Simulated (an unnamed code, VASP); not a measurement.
# Zr2Si2C: VASP beside the unnamed code

```
Zr Si C
1.0
     3.63765    0.00000    0.00000
     0.00000    3.63765    0.00000
     0.00000    0.00000    5.75551
Zr Si C
2 2 1
Direct
  0.00000 0.50000 0.83028
  0.50000 0.00000 0.16972
  0.00000 0.50000 0.31723
  0.50000 0.00000 0.68277
  0.00000 0.00000 0.50000
```

Alike in both runs: task relaxation of cell and atoms; functional PBE; k mesh 10 × 10 × 8; occupations gaussian, width 0.1 eV; no spin polarisation.

|  | VASP | unnamed code |
| --- | --- | --- |
| version | VASP 6.6.1 | unnamed code |
| potentials or method | VASP PAW PBE potentials, release 64 (Zr_sv, Si, C) | scalar-relativistic, plane waves, PAW |
| plane-wave cutoff (eV) | 600 | 420 |
| valence electrons in the cell | 36 | 36 |

|  | VASP | unnamed code | unnamed code less VASP |
| --- | --- | --- | --- |
| gap on the k mesh at the Fermi level, each at its own relaxed structure (eV) | none | none | - |
| relaxed volume (Å³/atom) | 15.26 | 15.26 | -0.002 |
| relaxed length of the cell vector where the two differ most in proportion (Å) | 5.639 | 5.638 | -0.0008 |

A gap of «none» marks a metal or a gap that the smearing closes.

Time and hardware:

- unnamed code: 56 s of wall time on 1 thread of an AMD EPYC 9R45 (Zen 5), started by `dft run input.yaml --threads 1 --pin off --max-ram 2560MiB --backend cpu --events-out ev --progress --plain --runs-dir out`.

Each time is that of a single run on a host shared with other jobs, which can slow it. The unnamed code's time covers its whole relaxation, of 7 steps. The unnamed code was a development build.
